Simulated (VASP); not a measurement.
# Si16C15N (a cell with a defect) in VASP: notebook

Si16C15N (a cell with a defect) is run at these levels: PBEsol, r2SCAN; tasks: single point.

Program: VASP 6.6.1. These are calculated values, not measurements. Logs are shortened: lines on timing, memory, paths and dates and some standing lists are left out, and cuts for length are marked.

## (1) The cell of the first run

The cell holds a defect, 32 atoms: a = 6.156 Å, b = 5.331 Å, c = 10.076 Å, α = 90.00°, β = 90.00°, γ = 90.00°.

## (2) Single point, PBEsol

INCAR reads:

```
  PREC = Accurate
  ENCUT = 520
  EDIFF = 1E-6
  ISMEAR = -1
  SIGMA = 0.05
  LREAL = Auto
  LASPH = T
  NELM = 120
  ALGO = Normal
  ISIF = 2
  LWAVE = F
  LCHARG = F
  GGA = PS
  NELECT = 128.0
  NBANDS = 86
  GGA_COMPAT = F
```

KPOINTS reads:

```
Automatic mesh
0
Gamma
  2 2 2
  0.5 0.5 0.5
```

POSCAR reads:

```
Si16C15N
1.0
    6.1561360000      0.0000000000      0.0000000000
    0.0000000000      5.3313700000      0.0000000000
    0.0000000000      0.0000000000     10.0759470000
Si C N
16 15 1
Direct
    0.0054970000      0.9963630000      0.5002360000
    0.4974170000      0.0018550000      0.4947090000
    0.2512030000      0.4988770000      0.4941660000
    0.7618160000      0.4974770000      0.5007900000
    0.9970140000      0.3300050000      0.2504280000
    0.5104320000      0.3337570000      0.2449320000
    0.2405780000      0.8284230000      0.2504990000
    0.7648190000      0.8316540000      0.2490040000
    0.2612580000      0.1725540000      0.7559300000
    0.9966100000      0.6632080000      0.7463870000
    0.7537670000      0.1679810000      0.7484250000
    0.5044810000      0.6753000000      0.7462150000
    0.0057860000      0.0069510000      0.9964390000
    0.4971970000      0.0016220000      0.9965490000
    0.2552680000      0.4979090000      0.9980500000
    0.7535920000      0.5043290000      0.0037990000
    0.0117860000      0.0021910000      0.1912220000
    0.4967190000      0.9941000000      0.1871290000
    0.2457740000      0.5074980000      0.1837480000
    0.7512840000      0.4855590000      0.1816390000
    0.0005360000      0.0107980000      0.6777700000
    0.5040770000      0.9922330000      0.6921230000
    0.2560000000      0.4895180000      0.6813370000
    0.7497010000      0.5063180000      0.6896720000
    0.0113100000      0.3356490000      0.4363220000
    0.2443230000      0.8237060000      0.4399200000
    0.7582570000      0.8325100000      0.4323500000
    0.2429880000      0.1784840000      0.9374300000
    0.9893500000      0.6619680000      0.9370830000
    0.7448940000      0.1645770000      0.9318960000
    0.4977400000      0.6608080000      0.9338870000
    0.4937490000      0.3465150000      0.4365570000
```

Potentials or basis: VASP PAW PBE potentials, release 64 (Si, C, N).

Launch:

```bash
> cat potpaw_PBE.64/Si/POTCAR potpaw_PBE.64/C/POTCAR potpaw_PBE.64/N/POTCAR > POTCAR
> mpirun -np 1 vasp_std > vasp.out
```

OUTCAR:

```text
PREC = Accurate
   ENCUT = 520
   EDIFF = 1E-6
   ISMEAR = -1
   LREAL = Auto
   LASPH = T
   NELM = 120
   ISIF = 2
   GGA = PS
   NELECT = 128.0

 ion  position               nearest neighbor table
   1  0.005  0.996  0.500-  21 1.79  26 1.84  27 1.88  25 1.92   2 3.03   7 3.04  10 3.05   4 3.05
                             3 3.05   8 3.06   4 3.06   3 3.08  11 3.08   5 3.08   2 3.13
   2  0.497  0.002  0.495-  26 1.91  32 1.93  27 1.95  22 1.99   1 3.03   3 3.05   7 3.07  12 3.07
                             6 3.08   3 3.08   4 3.10   8 3.11   1 3.13  11 3.13   9 3.14   4 3.14
   3  0.251  0.499  0.494-  32 1.80  25 1.81  26 1.82  23 1.89   4 3.01   7 3.02   5 3.05   2 3.05
                             1 3.05   1 3.08   2 3.08   6 3.10  10 3.11  12 3.12   4 3.14
   4  0.762  0.497  0.501-  25 1.88  24 1.91  27 1.91  32 1.95  10 3.00   3 3.01   5 3.04  11 3.05
                             1 3.05   1 3.06  12 3.09   8 3.10   2 3.10   6 3.13   2 3.14   3 3.14
   5  0.997  0.330  0.250-  17 1.85  20 1.86  25 1.88  19 1.92   6 3.00   8 3.02   8 3.03   4 3.04
                            16 3.05   3 3.05   7 3.05   7 3.07   1 3.08  13 3.09  15 3.13
   6  0.510  0.334  0.245-  20 1.81  18 1.90  32 1.93  19 1.97  16 3.00   5 3.00  14 3.07  15 3.07
                             2 3.08   8 3.08   8 3.10   3 3.10   7 3.12   4 3.13
   7  0.241  0.828  0.250-  17 1.79  19 1.84  26 1.91  18 1.92   8 2.93   3 3.02   1 3.04   5 3.05
                             5 3.07   2 3.07  13 3.09  15 3.10   6 3.12  14 3.15
   8  0.765  0.832  0.249-  27 1.85  17 1.86  18 1.97  20 1.97   7 2.93   5 3.02  16 3.03   5 3.03
                             1 3.06   6 3.08  13 3.09   4 3.10   6 3.10   2 3.11
   9  0.261  0.173  0.756-  28 1.83  23 1.85  22 1.89  21 1.98  14 2.97  15 2.99  13 3.02  11 3.03
                            12 3.05  12 3.07  10 3.08  11 3.13   2 3.14
  10  0.997  0.663  0.746-  24 1.83  29 1.92  23 1.96  21 1.98   4 3.00  12 3.03  11 3.03   1 3.05
                            11 3.08   9 3.08   3 3.11  16 3.11  13 3.12  15 3.12  12 3.13
  11  0.754  0.168  0.748-  30 1.85  21 1.88  22 1.89  24 1.90   9 3.03  10 3.03  12 3.04   4 3.05
                            13 3.06  10 3.08   1 3.08  14 3.09  12 3.11   9 3.13   2 3.13  16 3.14
  12  0.504  0.675  0.746-  22 1.78  24 1.85  31 1.89  23 1.94  10 3.03  11 3.04   9 3.05  14 3.06
                             9 3.07   2 3.07   4 3.09  11 3.11  15 3.11   3 3.12  10 3.13
  13  0.006  0.007  0.996-  28 1.82  30 1.93  29 1.94  17 1.96   9 3.02  14 3.03  15 3.03  11 3.06
                            16 3.07   5 3.09   7 3.09   8 3.09  16 3.10  10 3.12  15 3.12  14 3.13
  14  0.497  0.002  0.997-  30 1.87  18 1.92  28 1.92  31 1.92   9 2.97  13 3.03  15 3.04  12 3.06
                             6 3.07  15 3.07  16 3.09  11 3.09  16 3.11  13 3.13   7 3.15
  15  0.255  0.498  0.998-  28 1.81  31 1.84  19 1.87  29 1.96   9 2.99  13 3.03  14 3.04  16 3.07
                             6 3.07  14 3.07  16 3.09   7 3.10  12 3.11  13 3.12  10 3.12   5 3.13
  16  0.754  0.504  0.004-  20 1.79  29 1.81  31 1.92  30 1.95   6 3.00   8 3.03   5 3.05  15 3.07
                            13 3.07  14 3.09  15 3.09  13 3.10  14 3.11  10 3.11  11 3.14
  17  0.012  0.002  0.191-   7 1.79   5 1.85   8 1.86  13 1.96
  18  0.497  0.994  0.187-   6 1.90   7 1.92  14 1.92   8 1.97
  19  0.246  0.507  0.184-   7 1.84  15 1.87   5 1.92   6 1.97
  20  0.751  0.486  0.182-  16 1.79   6 1.81   5 1.86   8 1.97
  21  0.001  0.011  0.678-   1 1.79  11 1.88  10 1.98   9 1.98
  22  0.504  0.992  0.692-  12 1.78  11 1.89   9 1.89   2 1.99
[... 8 lines left out ...]
  31  0.498  0.661  0.934-  15 1.84  12 1.89  16 1.92  14 1.92
  32  0.494  0.347  0.437-   3 1.80   2 1.93   6 1.93   4 1.95

  LATTYP: Found a simple orthorhombic cell.
 ALAT       =     5.3313700000
 B/A-ratio  =     1.1547005741
 C/A-ratio  =     1.8899357951

  Lattice vectors:

 A1 = (   0.0000000000,  -5.3313700000,   0.0000000000)
 A2 = (   6.1561360000,   0.0000000000,   0.0000000000)
 A3 = (   0.0000000000,   0.0000000000,  10.0759470000)

Analysis of symmetry for initial positions (statically):
=====================================================================
 Subroutine PRICEL returns:
 Original cell was already a primitive cell.

 Routine SETGRP: Setting up the symmetry group for a
 simple orthorhombic supercell.

 Subroutine GETGRP returns: Found  1 space group operations
 (whereof  1 operations were pure point group operations)
 out of a pool of  8 trial point group operations.

The static configuration has the point symmetry C_1 .

Analysis of symmetry for dynamics (positions and initial velocities):
=====================================================================
 Subroutine PRICEL returns:
 Original cell was already a primitive cell.

 Routine SETGRP: Setting up the symmetry group for a
 simple orthorhombic supercell.

 Subroutine GETGRP returns: Found  1 space group operations
 (whereof  1 operations were pure point group operations)
 out of a pool of  8 trial point group operations.

The dynamic configuration has the point symmetry C_1 .

 Subroutine INISYM returns: Found  1 space group operations
 (whereof  1 operations are pure point group operations),
[... 99 lines left out ...]

  Length of vectors
     0.081219778  0.093784524  0.049623127

  Shift w.r.t. Gamma in fractional coordinates (k-lattice)
     0.500000000  0.500000000  0.500000000

 Subroutine IBZKPT returns following result:
 ===========================================

 Found      4 irreducible k-points:

 Following reciprocal coordinates:
            Coordinates               Weight
  0.250000  0.250000  0.250000      2.000000
 -0.250000  0.250000 -0.250000      2.000000
  0.250000 -0.250000 -0.250000      2.000000
 -0.250000 -0.250000  0.250000      2.000000
   k-points           NKPTS =      4   k-points in BZ     NKDIM =      4   number of bands    NBANDS=     86
   number of dos      NEDOS =    301   number of ions     NIONS =     32
   total plane-waves  NPLWV = 153600
   dimension x,y,z NGX =    48 NGY =   40 NGZ =   80
   dimension x,y,z NGXF=    96 NGYF=   80 NGZF=  160
   ions per type =              16  15   1
   NGX,Y,Z   is equivalent  to a cutoff of  12.96, 12.47, 13.20 a.u.
   NGXF,Y,Z  is equivalent  to a cutoff of  25.92, 24.95, 26.40 a.u.
 SYSTEM =  unknown system
   PREC   = accura    normal or accurate (medium, high low for compatibility)
   ISTART =      0    job   : 0-new  1-cont  2-samecut
   ICHARG =      2    charge: 1-file 2-atom 10-const
   ISPIN  =      1    spin polarized calculation?
   LNONCOLLINEAR =      F non collinear calculations
   LSORBIT =      F    spin-orbit coupling
   LASPH  =      T    aspherical Exc in radial PAW
   ENCUT  =  520.0 eV  38.22 Ry    6.18 a.u.  11.45  9.91 18.73*2*pi/ulx,y,z
   NELM   =    120;   NELMIN=  2; NELMDL= -5     # of ELM steps
   EDIFF  = 0.1E-05   stopping-criterion for ELM
   LREAL  =      T    real-space projection
   EDIFFG = 0.1E-04   stopping-criterion for IOM
   NSW    =      0    number of steps for IOM
   IBRION =     -1    ionic relax: 0-MD 1-quasi-New 2-CG
   NFREE  =      0    steps in history (QN), initial steepest desc. (CG)
   ISIF   =      2    stress and relaxation
   ISYM   =      2    0-nonsym 1-usesym 2-fastsym
   POTIM  = 0.5000    time-step for ionic-motion
   TEBEG  =    0.0;   TEEND  =   0.0 temperature during run
   PSTRESS=    0.0 pullay stress
   NELECT =     128.0000    total number of electrons
   NUPDOWN=      -1.0000    fix difference up-down
   EMIN   =  10.00;   EMAX   =-10.00  energy-range for DOS
   EFERMI =   0.00;   METHOD = LEGACY
   ISMEAR =    -1;   SIGMA  =   0.05  broadening in eV -4-tet -1-fermi 0-gaus
   EFERMI_NEDOS =   21; number of points for ismear=-14 and -15
   IALGO  =     38    algorithm
   IMIX   =      4    mixing-type and parameters
     AMIX     =   0.40;   BMIX     =  1.00
     AMIX_MAG =   1.60;   BMIX_MAG =  1.00
  volume/ion in A,a.u.               =      10.33        69.74
  Fermi-wavevector in a.u.,A,eV,Ry     =   1.193073  2.254582 19.366863  1.423424
  Thomas-Fermi vector in A             =   2.329097
   LORBIT       =      0    0 simple, 1 ext, 2 COOP (PROOUT), +10 PAW based schemes
   GGA     = PS    functional components
   LHFCALC =     F    Hartree Fock is set to
   AEXX    =    0.0000 exact exchange contribution
   IVDW    =     0    specifies the selected vdW correction
   LEPSILON=     F    determine dielectric tensor
   LRPA    =     F    only Hartree local field effects (RPA)
 non-spin polarized calculation
  energy-cutoff  :      520.00
  volume of cell :      330.70
 maximum number of plane-waves:      8913
 NGX is ok and might be reduce to    48

 number of electron     128.0000002 magnetization

 Free energy of the ion-electron system (eV)
  ---------------------------------------------------
  ext. energy  EPLUGINS =         0.00000000
  ---------------------------------------------------
  free energy    TOTEN  =      -262.72035809 eV

  energy without entropy =     -262.72035809  energy(sigma->0) =     -262.72035809

 E-fermi :   9.1292     XC(G=0): -11.4764

 val. band max:        7.9331626151   @ k =   0.2500   0.2500   0.2500
 cond. band min:      10.9062601274   @ k =   0.2500  -0.2500  -0.2500
 fundamental gap:      2.9730975123
 Fermi energy:         9.1292402570

 k-point     1 :       0.2500    0.2500    0.2500
  band No.  band energies     occupation
      1      -8.8145      2.00000
      2      -6.5347      2.00000
      3      -6.0767      2.00000
      4      -5.2337      2.00000
      5      -5.0146      2.00000
      6      -4.7751      2.00000
[... 305 lines left out ...]
     75      13.2614      0.00000
     76      13.4012      0.00000
 [bands above 76 left out]

------------------------ aborting loop because EDIFF is reached ----------------------------------------

  FORCE on cell =-STRESS in cart. coord.  units (eV):
  Direction    XX          YY          ZZ          XY          YZ          ZX
  --------------------------------------------------------------------------------------
  -------------------------------------------------------------------------------------
  Total      -12.7378081    -10.5402958    -10.5417549      2.1622276     -1.0280834     -1.8528968
  in kB      -61.7123920    -51.0658396    -51.0729089     10.4756045     -4.9808796     -8.9769521
  external PRESSURE =     -54.6170468 kB  Pullay stress =       0.0000000 kB

 VOLUME and BASIS-vectors are now :
 -----------------------------------------------------------------------------
  energy-cutoff  :      520.00
  volume of cell :      330.70
      direct lattice vectors                 reciprocal lattice vectors
     6.156136000  0.000000000  0.000000000     0.162439556  0.000000000  0.000000000
     0.000000000  5.331370000  0.000000000     0.000000000  0.187569049  0.000000000
     0.000000000  0.000000000 10.075947000     0.000000000  0.000000000  0.099246254

 POSITION                                       TOTAL-FORCE (eV/Angst)
 -----------------------------------------------------------------------------------
      0.03384      5.31198      5.04035        -0.414867      0.482876     -0.458877
      3.06217      0.00989      4.98466         0.342884     -0.869845      1.182294
      1.54644      2.65970      4.97919         0.004087      0.357022      2.003251
      4.68984      2.65223      5.04593        -0.482346      0.943813      0.635981
      6.13775      1.75938      2.52330         1.243160      0.253101     -0.743644
      3.14229      1.77938      2.46792        -2.343984     -0.458313     -0.420191
[... 24 lines left out ...]
      3.06416      3.52301      9.40980         0.392728      0.922823      0.569002
      3.03959      1.84740      4.39873         1.692961     -1.385638     -0.599091
 -----------------------------------------------------------------------------------
    total drift:                                0.002795      0.007836     -0.037741

  FREE ENERGIE OF THE ION-ELECTRON SYSTEM (eV)
  ---------------------------------------------------
  free  energy   TOTEN  =      -262.7203580874 eV

  energy  without entropy=     -262.7203580874  energy(sigma->0) =     -262.72035809
```

Run time: 3.9 min. Hardware: 1 thread of Oxide Virtual Turin-like, shared host; peak memory 0.38 GiB.

Results:

```
Free energy   : -262.7204 eV
Largest force : 3.249 eV/Å
```

Forces in eV/Å, atoms in the order of the input:
```
Si  -0.415  0.483 -0.459
Si   0.343 -0.870  1.182
Si   0.004  0.357  2.003
Si  -0.482  0.944  0.636
Si   1.243  0.253 -0.744
Si  -2.344 -0.458 -0.420
Si   2.029  0.174 -0.021
Si  -1.523 -0.109 -1.177
Si  -1.218 -0.759 -1.806
Si   1.253  0.952  0.283
Si   0.024 -0.014 -0.146
Si  -0.878 -2.058  0.827
Si  -1.565 -0.997  0.362
Si   0.058 -0.483  0.133
Si  -1.210  1.367 -0.071
Si  -1.296 -1.122 -2.506
C   -1.555  0.181 -1.451
C    0.803  0.318  0.659
C    0.663 -1.424  1.032
C    0.632  1.531  2.218
C    0.685 -0.923  2.501
C   -0.092  2.407 -2.181
C    0.090  1.308  0.174
C   -0.321 -1.161 -1.758
C   -1.472 -1.009 -0.497
C    1.418  1.182 -1.044
C   -1.103  0.094  0.918
C    1.180 -1.356  0.159
C    2.169  1.128 -0.222
C    0.793  0.527  1.444
C    0.393  0.923  0.569
N    1.693 -1.386 -0.599
```

Caveat: the k points lie up to 0.59 Å⁻¹ apart; the cell carries a net charge on a neutralising background, which shifts energy and pressure; the cell is charged against a uniform background, so pressure and absolute levels hang on convention; the PAW data sets were made with another functional, which shifts forces and pressure a little.

## (3) Single point, PBEsol

INCAR reads:

```
PREC = Accurate ; ENCUT = 520
EDIFF = 1E-6 ; ISMEAR = 1
SIGMA = 0.05 ; LREAL = Auto
LASPH = T ; NELM = 120
ALGO = Normal ; ISIF = 2
LWAVE = F ; LCHARG = F
GGA = PS ; NBANDS = 86
NELECT = 122.0 ; GGA_COMPAT = F
```

KPOINTS is that of step 2.

POSCAR is that of step 2.

Potentials or basis: VASP PAW PBE potentials, release 64 (Si, C, N).

Launch:

```bash
> cat potpaw_PBE.64/Si/POTCAR potpaw_PBE.64/C/POTCAR potpaw_PBE.64/N/POTCAR > POTCAR
> mpirun -np 1 vasp_std > vasp.out
```

It took 6.2 min on 1 thread of Oxide Virtual Turin-like, shared host; peak memory 0.38 GiB.

It converged, with:

```yaml
Free_energy: -307.0580 eV
Largest_force: 2.615 eV/Å
```

Forces in eV/Å, atoms in the order of the input:
```
Si  -0.386  0.224 -1.319
Si   0.434 -0.035  0.396
Si   0.742 -0.129  1.013
Si  -1.122  0.358 -0.339
Si   0.998  0.332 -0.151
Si  -2.131 -0.183  0.918
Si   1.989 -0.104  0.538
Si  -1.428 -0.226 -0.565
Si  -0.850 -0.703 -1.352
Si   1.495  0.470  0.501
Si   0.032  0.212 -0.264
Si  -0.742 -1.689  0.770
Si  -1.099 -1.011  0.507
Si  -0.119 -0.224  0.492
Si  -0.921  1.004  0.274
Si  -1.138 -0.685 -1.604
C   -1.480  0.390 -1.593
C    0.672 -0.027 -0.063
C    0.647 -1.136  0.591
C    0.486  1.185  1.443
C    0.684 -0.314  2.338
C   -0.287  1.700 -1.967
C   -0.451  1.268  0.372
C   -0.147 -0.851 -1.228
C   -1.420 -0.679 -0.129
C    1.124  1.192 -0.621
C   -0.924  0.160  0.999
C    1.032 -1.121  0.066
C    1.658  1.319 -0.652
C    0.467  0.117  1.036
C    0.472  0.600  0.162
N    1.714 -1.412 -0.572
```

Levels at points of the mesh, in eV from the Fermi level:
| k point | band 59 | band 60 | band 61 | band 62 | band 63 | band 64 |
| --- | --- | --- | --- | --- | --- | --- |
| (0.25, 0.25, 0.25) | -0.32 | -0.20 | -0.04 | 0.10 | 0.42 | 0.69 |

Caveat: the k points lie up to 0.59 Å⁻¹ apart; the cell carries a net charge on a neutralising background, which shifts energy and pressure; the cell is charged against a uniform background, so pressure and absolute levels hang on convention; the PAW data sets were made with another functional, which shifts forces and pressure a little.

## (4) Single point, r2SCAN

POSCAR is that of step 3.

INCAR.step1 reads:

```
PREC = Accurate
ENCUT = 580
ISMEAR = -1
SIGMA = 0.05
LREAL = Auto
LASPH = True
NELM = 120
NBANDS = 86
NELECT = 128.0
GGA = PE
ALGO = Normal
EDIFF = 1E-5
LWAVE = True
LCHARG = False
GGA_COMPAT = False
```

INCAR.step2 reads:

```
PREC = Accurate
ENCUT = 580
EDIFF = 1E-6
ISMEAR = -1
SIGMA = 0.05
LREAL = Auto
LASPH = True
NELM = 120
ALGO = Normal
ISIF = 2
LWAVE = False
LCHARG = False
METAGGA = R2SCAN
LMIXTAU = True
NBANDS = 86
NELECT = 128.0
ISTART = 1
GGA_COMPAT = False
```

KPOINTS is that of step 3.

Launch:

```bash
> cat potpaw_PBE.64/Si/POTCAR potpaw_PBE.64/C/POTCAR potpaw_PBE.64/N/POTCAR > POTCAR
> cp INCAR.step1 INCAR
> mpirun -np 1 vasp_std > vasp.out
> cp INCAR.step2 INCAR
> mpirun -np 1 vasp_std > vasp.out
```

Run time: 14 min. Hardware: 1 thread of Oxide Virtual Turin-like, shared host; peak memory 0.44 GiB.

The run converged. Its results:

```yaml
Free_energy: -317.4192 eV
Largest_force: 3.332 eV/Å
```

Forces in eV/Å, atoms in the order of the input:
```
Si  -0.410  0.485 -0.388
Si   0.341 -0.976  1.255
Si  -0.039  0.386  2.092
Si  -0.454  1.036  0.674
Si   1.312  0.222 -0.800
Si  -2.400 -0.458 -0.522
Si   2.086  0.200 -0.101
Si  -1.590 -0.073 -1.169
Si  -1.276 -0.741 -1.895
Si   1.222  0.943  0.310
Si   0.017 -0.030 -0.107
Si  -0.874 -2.089  0.861
Si  -1.607 -1.017  0.325
Si   0.099 -0.504  0.148
Si  -1.246  1.386 -0.087
Si  -1.295 -1.137 -2.602
C   -1.622  0.140 -1.437
C    0.850  0.390  0.676
C    0.695 -1.445  1.085
C    0.625  1.557  2.306
C    0.665 -0.982  2.544
C   -0.097  2.466 -2.239
C    0.111  1.350  0.182
C   -0.300 -1.193 -1.857
C   -1.544 -1.013 -0.514
C    1.471  1.230 -1.077
C   -1.132  0.095  0.919
C    1.222 -1.419  0.138
C    2.231  1.164 -0.207
C    0.835  0.536  1.493
C    0.367  0.965  0.615
N    1.739 -1.474 -0.616
```

Levels at points of the mesh, in eV from the Fermi level:
```
           k point  band 62  band 63  band 64  band 65  band 66  band 67
(0.25, 0.25, 0.25)    -1.96    -1.66    -1.21     2.30     2.61     2.78
```

Caveat: the k points lie up to 0.59 Å⁻¹ apart; the cell carries a net charge on a neutralising background, which shifts energy and pressure; the cell is charged against a uniform background, so pressure and absolute levels hang on convention; the PAW data sets were made with another functional, which shifts forces and pressure a little.
